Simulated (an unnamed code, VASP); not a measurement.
LiNbO3 in VASP and in the unnamed code

The input INCAR:

```
SYSTEM = LiNbO3
PREC     = Accurate       ! precision mode
ENCUT    = 750            ! plane-wave cutoff, eV
EDIFF    = 1E-6           ! SCF threshold, eV
ISMEAR   = 0              ! smearing method
SIGMA    = 0.01           ! smearing width, eV
LREAL    = .False.        ! projectors in reciprocal space
LASPH    = .True.         ! aspherical terms in the spheres
NELM     = 120            ! most SCF steps
ALGO     = Normal         ! electronic algorithm
ISIF     = 2              ! what is computed and relaxed
LWAVE    = .False.        ! write WAVECAR
LCHARG   = .False.        ! write CHGCAR
GGA      = PS             ! functional
NBANDS   = 45             ! bands
GGA_COMPAT= .False.
```

Contents of KPOINTS:

```
Automatic mesh
0
Gamma
  6 6 6
  0 0 0
```

Contents of POSCAR:

```
LiNbO3
1.0
    2.5758000000      1.4871388217      4.6230000005
   -2.5758000000      1.4871388217      4.6230000005
    0.0000000000     -2.9742776484      4.6229999989
Li Nb O
2 2 6
Direct
    0.7125907205      0.7125907205      0.7125907205
    0.2125907205      0.2125907205      0.2125907205
    0.9803243235      0.9803243235      0.9803243235
    0.4803243235      0.4803243235      0.4803243235
    0.2777515556      0.6389725619      0.9185458386
    0.6389725619      0.9185458386      0.2777515556
    0.9185458386      0.2777515556      0.6389725619
    0.4185458386      0.1389725619      0.7777515556
    0.7777515556      0.4185458386      0.1389725619
    0.1389725619      0.7777515556      0.4185458386
```

Input for the unnamed code:

```yaml
crystal:
  lattice:
    - [2.5758, 1.4871388217, 4.6230000005]
    - [-2.5758, 1.4871388217, 4.6230000005]
    - [0.0, -2.9742776484, 4.6229999989]
  atoms:
    - { symbol: Li, position: [0.7125907205, 0.7125907205, 0.7125907205] }
    - { symbol: Li, position: [0.2125907205, 0.2125907205, 0.2125907205] }
    - { symbol: Nb, position: [0.9803243235, 0.9803243235, 0.9803243235] }
    - { symbol: Nb, position: [0.4803243235, 0.4803243235, 0.4803243235] }
    - { symbol: O, position: [0.2777515556, 0.6389725619, 0.9185458386] }
    - { symbol: O, position: [0.6389725619, 0.9185458386, 0.2777515556] }
    - { symbol: O, position: [0.9185458386, 0.2777515556, 0.6389725619] }
    - { symbol: O, position: [0.4185458386, 0.1389725619, 0.7777515556] }
    - { symbol: O, position: [0.7777515556, 0.4185458386, 0.1389725619] }
    - { symbol: O, position: [0.1389725619, 0.7777515556, 0.4185458386] }
basis:
  ecutwfc: 420
  xc_grid: 2
kpoints:
  mp_grid: { grid: [6, 6, 6] }
hamiltonian:
  xc: pbesol
  pseudopotentials: { kind: paw, paw: { folder: soft_1 } }
scf:
  occupations: { method: fixed }
output:
  forces: true
  stress: true
  eigenvalues: true
  polarization: {}
```

Change from the starting cell: polar distortion scaled by 0.55.

Alike in both runs: task single point; functional PBEsol; k mesh 6 × 6 × 6; no spin polarisation.

```csv
,VASP,unnamed code
version,VASP 6.6.1,unnamed code
potentials or method,"VASP PAW PBE potentials, release 64 (Li_sv, Nb_sv, O)","scalar-relativistic, plane waves, PAW"
plane-wave cutoff (eV),750,420
occupations,"gaussian, width 0.01 eV",fixed
valence electrons in the cell,68,68
```

The unnamed code gave:

* gap on the k mesh at the Fermi level (eV): 4.58
* least direct gap on the mesh (eV): 4.61
* pressure (GPa): 21.3
* traceless stress, the component that is largest in VASP (GPa): -17.09
* rms of the force components (eV/Å): 2.912

Question: What did VASP give for the same quantities?

Answer: gap on the k mesh at the Fermi level (eV): 4.55; least direct gap on the mesh (eV): 4.59; pressure (GPa): 21.7; traceless stress, the component that is largest in VASP (GPa): -17.65; rms of the force components (eV/Å): 2.987.

VASP's potentials were made for PBE, not for PBEsol, and the unnamed code warns of the same on its side. Atom by atom the forces differ by 0.075 eV/Å (rms over components).

Run times:

- unnamed code: 6 s of wall time on 8 threads of an Intel Xeon Platinum 8259CL (Skylake/Cascade Lake), started by `dft run input.yaml --threads 8 --pin off --max-ram 22528MiB --backend cpu --events-out ev --progress --plain --runs-dir out`.

Each run was timed once on a host shared with other jobs, which can slow it. A run may also have computed things that aren't shown. The unnamed code was a development build. These times show the scale of the cost.
